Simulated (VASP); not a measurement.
A run of VASP 6.6.1 is set up as follows.

INCAR

```
SYSTEM = SnSe2
  PREC = Accurate
  ENCUT = 600
  EDIFF = 1E-6
  ISMEAR = 0
  SIGMA = 0.01
  LREAL = .False.
  LASPH = .True.
  NELM = 60
  ALGO = Normal
  ISIF = 3
  LWAVE = .False.
  LCHARG = .False.
  GGA = PE
  IVDW = 12
  IBRION = 2
  NSW = 80
  EDIFFG = -0.001
```

File KPOINTS:

```
regular mesh
0
Gamma
  12 12 6
  0 0 0
```

File POSCAR:

```
SnSe2
1.0
    3.8390485956      0.0000000000      0.0000000000
   -1.9195242978      3.3247136102      0.0000000000
    0.0000000000      0.0000000000      6.0116311087
Sn Se
1 2
Direct
    0.0000000000      0.0000000000      0.0000000000
    0.3333333333      0.6666666667      0.2651529961
    0.6666666667      0.3333333333      0.7348470039
```

Potentials or basis: VASP PAW PBE potentials, release 64 (Sn_d, Se).

The run is started by

```sh
$ cat potpaw_PBE.64/Sn_d/POTCAR potpaw_PBE.64/Se/POTCAR > POTCAR
$ mpirun -np 1 vasp_std > vasp.out
```

(1) What does it give for the space group after relaxing (to 0.1 Å)?

(2) What does it give for the relaxed volume?

(3) Predict the band gap on the k mesh.

Answers

(1) P-3m1 (No. 164).

(2) 25.59 Å³/atom.

(3) 0.34 eV (least direct gap 0.81 eV).

Caveat: semilocal functionals underestimate gaps, and a narrow one can read as zero; spin-orbit coupling is left out, which moves the levels of the heavy elements.

Time and hardware: the PBE+D3(BJ) cell relaxation behind this (3 atoms in its input) took 7.6 min (wall time) on one MPI rank of Intel Xeon 6975P-C (Granite Rapids). The host was shared with other jobs, which can slow a run.
